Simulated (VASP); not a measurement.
# Hf4H3 (P6/mmm) in VASP: a series of runs

Runs on Hf4H3. Level: PBE. Tasks: single point, relaxation of cell and atoms.

Program: VASP 6.6.1. These are calculated values, not measurements. Logs are shortened: lines on timing, memory, paths and dates and some standing lists are left out, and cuts for length are marked.

## (1) The cell of the first run

It takes space group P6/mmm (No. 191, hexagonal). The conventional cell has a = 5.532 Å, b = 5.532 Å, c = 5.213 Å, α = 90.00°, β = 90.00°, γ = 120.00°. Within 3.6 Å of Hf (site symmetry mmm) lie 6 H at 2.77 to 2.90 Å and 4 Hf at 2.77 Å. Hf (site symmetry 6/mmm) has 2 H at 1.73 Å within 2.3 Å. Within 1.2 Å of H (site symmetry 6mm) lie 1 H at 0.87 Å. Within 1.2 Å of H (site symmetry 6/mmm) lie 2 H at 0.87 Å.

The cell was generated, and may not be a known phase.

## (2) Single point, PBE

INCAR

```
SYSTEM = Hf4H3
PREC = Accurate ; ENCUT = 500
EDIFF = 1E-6 ; ISMEAR = 0
SIGMA = 0.2 ; LREAL = .FALSE.
LASPH = .TRUE. ; NELM = 120
ALGO = Normal ; ISIF = 2
LWAVE = .FALSE. ; LCHARG = .FALSE.
GGA = PE ; NBANDS = 30
GGA_COMPAT = .FALSE.
```

KPOINTS

```
Automatic mesh
0
G
  4 4 3
  0 0 0
```

POSCAR

```
Hf4H3
1.0
    5.5322049349      0.0000000000      0.0000000000
   -2.7661024675      4.7910300126      0.0000000000
    0.0000000000      0.0000000000      5.2125002611
Hf H
4 3
Direct
    0.5000000000      0.0000000000      0.0000000000
    0.0000000000      0.5000000000      0.0000000000
    0.5000000000      0.5000000000      0.0000000000
    0.0000000000      0.0000000000      0.5000000000
    0.0000000000      0.0000000000      0.8325804682
    0.0000000000      0.0000000000      0.1674195318
    0.0000000000      0.0000000000      0.0000000000
```

Potentials or basis: VASP PAW PBE potentials, release 64 (Hf_pv, H).

Run with:

```console
$ cat potpaw_PBE.64/Hf_pv/POTCAR potpaw_PBE.64/H/POTCAR > POTCAR
$ mpirun -np 1 vasp_std > vasp.out
```

OUTCAR:

```text
SYSTEM = Hf4H3
   PREC = Accurate
   ENCUT = 500
   EDIFF = 1E-6
   ISMEAR = 0
   LREAL = .FALSE.
   LASPH = .TRUE.
   NELM = 120
   ISIF = 2
   GGA = PE

 ion  position               nearest neighbor table
   1  0.500  0.000  0.000-   2 2.77   2 2.77   3 2.77   3 2.77   4 3.80   4 3.80   4 3.80   4 3.80

   2  0.000  0.500  0.000-   3 2.77   3 2.77   1 2.77   1 2.77   4 3.80   4 3.80   4 3.80   4 3.80

   3  0.500  0.500  0.000-   2 2.77   2 2.77   1 2.77   1 2.77   4 3.80   4 3.80   4 3.80   4 3.80

   4  0.000  0.000  0.500-   5 1.73   6 1.73   1 3.80   1 3.80   1 3.80   1 3.80   3 3.80   3 3.80
                             3 3.80   3 3.80   2 3.80   2 3.80   2 3.80   2 3.80
   5  0.000  0.000  0.833-   7 0.87   4 1.73
   6  0.000  0.000  0.167-   7 0.87   4 1.73
   7  0.000  0.000  0.000-   5 0.87   6 0.87

  LATTYP: Found a hexagonal cell.
 ALAT       =     5.5322049349
 C/A-ratio  =     0.9422102620

  Lattice vectors:

 A1 = (   5.5322049349,   0.0000000000,   0.0000000000)
 A2 = (  -2.7661024675,   4.7910300126,   0.0000000000)
 A3 = (   0.0000000000,   0.0000000000,   5.2125002611)

Analysis of symmetry for initial positions (statically):
=====================================================================
 Subroutine PRICEL returns:
 Original cell was already a primitive cell.

 Routine SETGRP: Setting up the symmetry group for a
 hexagonal supercell.

 Subroutine GETGRP returns: Found 24 space group operations
 (whereof 24 operations were pure point group operations)
 out of a pool of 24 trial point group operations.

The static configuration has the point symmetry D_6h.

Analysis of symmetry for dynamics (positions and initial velocities):
=====================================================================
 Subroutine PRICEL returns:
 Original cell was already a primitive cell.

 Routine SETGRP: Setting up the symmetry group for a
 hexagonal supercell.

 Subroutine GETGRP returns: Found 24 space group operations
 (whereof 24 operations were pure point group operations)
 out of a pool of 24 trial point group operations.

The dynamic configuration has the point symmetry D_6h.

 Subroutine INISYM returns: Found 24 space group operations
 (whereof 24 operations are pure point group operations),
 and found     1 'primitive' translations

----------------------------------------------------------------------------------------

                                     Primitive cell

  volume of cell :     138.1571

  direct lattice vectors                    reciprocal lattice vectors
     5.532204935  0.000000000  0.000000000     0.180759753  0.104361692  0.000000000
    -2.766102468  4.791030013  0.000000000     0.000000000  0.208723385  0.000000000
     0.000000000  0.000000000  5.212500261     0.000000000  0.000000000  0.191846513

  length of vectors
     5.532204935  5.532204935  5.212500261     0.208723385  0.208723385  0.191846513

  position of ions in fractional coordinates (direct lattice)
     0.500000000  0.000000000  0.000000000
     0.000000000  0.500000000  0.000000000
     0.500000000  0.500000000  0.000000000
     0.000000000  0.000000000  0.500000000
     0.000000000  0.000000000  0.832580468
     0.000000000  0.000000000  0.167419532
     0.000000000  0.000000000  0.000000000

  ion indices of the primitive-cell ions
   primitive index   ion index
                 1           1
                 2           2
                 3           3
                 4           4
                 5           5
                 6           6
                 7           7

----------------------------------------------------------------------------------------

 KPOINTS: Automatic mesh

Automatic generation of k-mesh.
 Grid dimensions read from file:
 generate k-points for:    4    4    3

 Generating k-lattice:

  Cartesian coordinates                     Fractional coordinates (reciprocal lattice)
     0.045189938  0.026090423  0.000000000     0.250000000  0.000000000  0.000000000
     0.000000000  0.052180846  0.000000000     0.000000000  0.250000000  0.000000000
     0.000000000  0.000000000  0.063948838     0.000000000  0.000000000  0.333333333

  Length of vectors
     0.052180846  0.052180846  0.063948838

  Shift w.r.t. Gamma in fractional coordinates (k-lattice)
     0.000000000  0.000000000  0.000000000

 Subroutine IBZKPT returns following result:
 ===========================================

 Found      8 irreducible k-points:

 Following reciprocal coordinates:
            Coordinates               Weight
  0.000000  0.000000  0.000000      1.000000
  0.250000  0.000000  0.000000      6.000000
  0.500000  0.000000  0.000000      3.000000
  0.250000  0.250000  0.000000      6.000000
  0.000000  0.000000  0.333333      2.000000
  0.250000  0.000000  0.333333     12.000000
  0.500000  0.000000  0.333333      6.000000
  0.250000  0.250000  0.333333     12.000000
   k-points           NKPTS =      8   k-points in BZ     NKDIM =      8   number of bands    NBANDS=     30
   number of dos      NEDOS =    301   number of ions     NIONS =      7
   total plane-waves  NPLWV =  64000
   dimension x,y,z NGX =    40 NGY =   40 NGZ =   40
   dimension x,y,z NGXF=    80 NGYF=   80 NGZF=   80
   ions per type =               4   3
   NGX,Y,Z   is equivalent  to a cutoff of  12.02, 12.02, 12.76 a.u.
   NGXF,Y,Z  is equivalent  to a cutoff of  24.04, 24.04, 25.51 a.u.
 SYSTEM =  Hf4H3
   PREC   = accura    normal or accurate (medium, high low for compatibility)
   ISTART =      0    job   : 0-new  1-cont  2-samecut
   ICHARG =      2    charge: 1-file 2-atom 10-const
   ISPIN  =      1    spin polarized calculation?
   LNONCOLLINEAR =      F non collinear calculations
   LSORBIT =      F    spin-orbit coupling
   LASPH  =      T    aspherical Exc in radial PAW
   ENCUT  =  500.0 eV  36.75 Ry    6.06 a.u.  10.09 10.09  9.50*2*pi/ulx,y,z
   NELM   =    120;   NELMIN=  2; NELMDL= -5     # of ELM steps
   EDIFF  = 0.1E-05   stopping-criterion for ELM
   LREAL  =      F    real-space projection
   EDIFFG = 0.1E-04   stopping-criterion for IOM
   NSW    =      0    number of steps for IOM
   IBRION =     -1    ionic relax: 0-MD 1-quasi-New 2-CG
   NFREE  =      0    steps in history (QN), initial steepest desc. (CG)
   ISIF   =      2    stress and relaxation
   ISYM   =      2    0-nonsym 1-usesym 2-fastsym
   POTIM  = 0.5000    time-step for ionic-motion
   TEBEG  =    0.0;   TEEND  =   0.0 temperature during run
   PSTRESS=    0.0 pullay stress
   NELECT =      43.0000    total number of electrons
   NUPDOWN=      -1.0000    fix difference up-down
   EMIN   =  10.00;   EMAX   =-10.00  energy-range for DOS
   EFERMI =   0.00;   METHOD = LEGACY
   ISMEAR =     0;   SIGMA  =   0.20  broadening in eV -4-tet -1-fermi 0-gaus
   EFERMI_NEDOS =   21; number of points for ismear=-14 and -15
   IALGO  =     38    algorithm
   IMIX   =      4    mixing-type and parameters
     AMIX     =   0.40;   BMIX     =  1.00
     AMIX_MAG =   1.60;   BMIX_MAG =  1.00
  volume/ion in A,a.u.               =      19.74       133.19
  Fermi-wavevector in a.u.,A,eV,Ry     =   1.109447  2.096551 16.747040  1.230873
  Thomas-Fermi vector in A             =   2.245987
   LORBIT       =      0    0 simple, 1 ext, 2 COOP (PROOUT), +10 PAW based schemes
   GGA     = PE    functional components
   LHFCALC =     F    Hartree Fock is set to
   AEXX    =    0.0000 exact exchange contribution
   IVDW    =     0    specifies the selected vdW correction
   LEPSILON=     F    determine dielectric tensor
   LRPA    =     F    only Hartree local field effects (RPA)
 non-spin polarized calculation
 Gauss-broadening in eV      SIGMA  =   0.20
  energy-cutoff  :      500.00
  volume of cell :      138.16
 maximum number of plane-waves:      3540
   NGX = 21   NGY = 21   NGZ = 19

 number of electron      42.9999993 magnetization

 Free energy of the ion-electron system (eV)
  ---------------------------------------------------
  ext. energy  EPLUGINS =         0.00000000
  ---------------------------------------------------
  free energy    TOTEN  =       -40.60173782 eV

  energy without entropy =      -40.47803243  energy(sigma->0) =      -40.53988513

 E-fermi :   2.2755     XC(G=0):  -9.4265

 val. band max:        2.2518446070   @ k =   0.2500   0.0000   0.0000
 cond. band min:       2.2790743130   @ k =   0.5000   0.0000   0.3333
 fundamental gap:      0.0272297060
 Fermi energy:         2.2754653026

 k-point     1 :       0.0000    0.0000    0.0000
  band No.  band energies     occupation
      1     -29.2792      2.00000
      2     -29.2792      2.00000
      3     -29.2727      2.00000
      4     -28.9995      2.00000
      5     -28.7970      2.00000
      6     -28.7970      2.00000
[... 22 lines left out ...]
     29       5.5037      0.00000
     30       5.5787      0.00000

 k-point     2 :       0.2500    0.0000    0.0000
  band No.  band energies     occupation
      1     -29.2784      2.00000
      2     -29.2782      2.00000
      3     -29.1028      2.00000
      4     -28.9979      2.00000
      5     -28.7519      2.00000
      6     -28.6678      2.00000
[... 22 lines left out ...]
     29       5.0056      0.00000
     30       5.0554      0.00000

 k-point     3 :       0.5000    0.0000    0.0000
  band No.  band energies     occupation
      1     -29.2778      2.00000
      2     -29.2772      2.00000
      3     -28.9962      2.00000
      4     -28.9574      2.00000
      5     -28.4440      2.00000
      6     -28.4286      2.00000
[... 154 lines left out ...]
     29       4.6185      0.00000
     30       4.7181      0.00000

 k-point     8 :       0.2500    0.2500    0.3333
  band No.  band energies     occupation
      1     -29.2781      2.00000
      2     -29.2776      2.00000
      3     -29.0075      2.00000
      4     -28.8494      2.00000
      5     -28.7032      2.00000
      6     -28.4282      2.00000
[... 22 lines left out ...]
     29       4.3898      0.00000
     30       4.7336      0.00000

------------------------ aborting loop because EDIFF is reached ----------------------------------------

  FORCE on cell =-STRESS in cart. coord.  units (eV):
  Direction    XX          YY          ZZ          XY          YZ          ZX
  --------------------------------------------------------------------------------------
  -------------------------------------------------------------------------------------
  Total       -0.2102806     -0.2102806     -0.0900673      0.0000000      0.0000000      0.0000000
  in kB       -2.4385776     -2.4385776     -1.0444905      0.0000000      0.0000000      0.0000000
  external PRESSURE =      -1.9738819 kB  Pullay stress =       0.0000000 kB

 VOLUME and BASIS-vectors are now :
 -----------------------------------------------------------------------------
  energy-cutoff  :      500.00
  volume of cell :      138.16
      direct lattice vectors                 reciprocal lattice vectors
     5.532204935  0.000000000  0.000000000     0.180759753  0.104361692  0.000000000
    -2.766102468  4.791030013  0.000000000     0.000000000  0.208723385  0.000000000
     0.000000000  0.000000000  5.212500261     0.000000000  0.000000000  0.191846513

 POSITION                                       TOTAL-FORCE (eV/Angst)
 -----------------------------------------------------------------------------------
      2.76610      0.00000      0.00000         0.000000      0.000000      0.000000
     -1.38305      2.39552      0.00000         0.000000      0.000000      0.000000
      1.38305      2.39552      0.00000         0.000000      0.000000      0.000000
      0.00000      0.00000      2.60625         0.000000      0.000000      0.000000
      0.00000      0.00000      4.33983         0.000000      0.000000      0.014107
      0.00000      0.00000      0.87267        -0.000000     -0.000000     -0.014107
      0.00000      0.00000      0.00000         0.000000      0.000000      0.000000
 -----------------------------------------------------------------------------------
    total drift:                               -0.000000      0.000000     -0.000000

  FREE ENERGIE OF THE ION-ELECTRON SYSTEM (eV)
  ---------------------------------------------------
  free  energy   TOTEN  =       -40.6017378239 eV

  energy  without entropy=      -40.4780324339  energy(sigma->0) =      -40.53988513
```

Wall time 93 s (1 thread of Intel Xeon 8481C, shared host); peak memory 0.23 GiB.

Results:

| Property | Result |
| --- | --- |
| Free energy | -40.6017 eV |
| Pressure | -0.2 GPa |
| Largest force | 0.014 eV/Å |
| Band gap on the k mesh | zero (an odd number of electrons rules out a gap without spin polarisation) |

Forces in eV/Å, atoms in the order of the input:
```
Hf   0.000  0.000  0.000
Hf   0.000  0.000  0.000
Hf   0.000  0.000  0.000
Hf   0.000  0.000  0.000
H    0.000  0.000  0.014
H    0.000  0.000 -0.014
H    0.000  0.000  0.000
```

Caveat: the k points lie up to 0.40 Å⁻¹ apart, too coarse for converged energies and pressures of a metal; spin-orbit coupling is left out, which moves the levels of the heavy elements; an odd number of electrons without spin polarisation forces a metal; a magnetic or distorted state may lie lower.

## (3) Relaxation of cell and atoms, PBE

This run uses another cell than the first one, of 17.68 Å³/atom.

INCAR

```
PREC = Accurate
ENCUT = 500
EDIFF = 1E-7
ISMEAR = 0
SIGMA = 0.2
LREAL = False
LASPH = True
NELM = 120
ALGO = Normal
ISIF = 3
LWAVE = False
LCHARG = False
GGA = PE
IBRION = 2
NSW = 36
EDIFFG = -0.08
GGA_COMPAT = False
NELMIN = 4
```

KPOINTS

```
Automatic mesh
0
Gamma
  4 4 3
```

POSCAR

```
Hf4H3
1.0
    4.7290422800      0.0000000000      0.0000000000
   -2.3645211400      4.0954707500      0.0000000000
    0.0000000000      0.0000000000      6.3899379000
Hf H
4 3
Direct
    0.5000000000      0.0000000000      0.0000000000
    0.0000000000      0.5000000000      0.0000000000
    0.5000000000      0.5000000000      0.0000000000
    0.0000000000      0.0000000000      0.5000000000
    0.0000000000      0.0000000000      0.7907598900
    0.0000000000      0.0000000000      0.2092401100
    0.0000000000      0.0000000000      0.0000000000
```

Potentials or basis: VASP PAW PBE potentials, release 64 (Hf_pv, H).

Run with:

```console
$ cat potpaw_PBE.64/Hf_pv/POTCAR potpaw_PBE.64/H/POTCAR > POTCAR
$ mpirun -np 1 vasp_std > vasp.out
```

Wall time 7.7 min (1 thread of Intel Xeon (Emerald Rapids), shared host); peak memory 0.25 GiB.

Results (log left out):

```yaml
Free_energy: -40.5683 eV
Relaxed_volume: 19.63 Å³/atom
Relaxed_cell: a = 5.517 Å, b = 5.517 Å, c = 5.212 Å, α = 90.00°, β = 90.00°, γ = 120.00°
Space_group_after_relaxing_to_0.1_Å: P6/mmm (No. 191)
Energy_gained_by_relaxing: 681.2 meV/atom
Ionic_steps: 12
Pressure_after_relaxing: 0.0 GPa
Largest_force_after_relaxing: 0.005 eV/Å
Band_gap_on_the_k_mesh: zero (an odd number of electrons rules out a gap without spin polarisation)
```

Forces on the atoms (eV/Å):
```
Hf   0.000  0.000  0.000
Hf   0.000  0.000  0.000
Hf   0.000  0.000  0.000
Hf   0.000  0.000  0.000
H    0.000  0.000  0.005
H    0.000  0.000 -0.005
H    0.000  0.000  0.000
```

Step by step:
```tsv
step	energy change (eV)	largest force (eV/Å)	pressure (GPa)	volume (Å³)
1	0.0000	0.6269	19.93	123.76
2	-3.0781	1.6195	-4.52	165.31
3	-3.0908	1.4879	-2.85	158.04
4	-3.0997	1.5329	-3.45	160.34
5	-3.8148	2.1193	-3.21	152.86
6	-4.0562	3.1699	4.32	129.25
7	-4.4703	2.2705	-1.88	144.03
8	-4.7143	0.7966	0.37	136.73
9	-4.7188	1.0238	0.08	137.47
10	-4.6378	2.2856	0.43	136.49
11	-4.7550	0.1503	0.11	137.12
12	-4.7683	0.0051	-0.04	137.39
```

Final structure:
```xyz
7
Lattice="5.5172 0.0000 0.0000 -2.7586 4.7780 0.0000 0.0000 0.0000 5.2119" Properties=species:S:1:pos:R:3 pbc="T T T"
Hf    2.7586    0.0000    0.0000
Hf    4.1379    2.3890    0.0000
Hf    1.3793    2.3890    0.0000
Hf    5.5172    0.0000    2.6060
H     2.7586    4.7780    4.3393
H     0.0000    0.0000    0.8726
H     5.5172    0.0000    0.0000
```

Levels at points of the mesh, in eV from the Fermi level:
```tsv
k point	band 19	band 20	band 21	band 22	band 23	band 24
(0.00, 0.00, 0.00)	-1.37	-1.01	-1.01	0.37	0.51	0.51
(0.50, 0.00, 0.00)	-0.63	-0.49	-0.36	-0.19	0.43	0.84
```

Caveat: the k points lie up to 0.40 Å⁻¹ apart in the final cell, too coarse for converged energies and pressures of a metal; a cell axis changed by over 15 % at a fixed basis, so the end point is rough; spin-orbit coupling is left out, which moves the levels of the heavy elements; an odd number of electrons without spin polarisation forces a metal; a magnetic or distorted state may lie lower.

The gap in the log of VASP goes by the Fermi energy; the results here count the filled bands.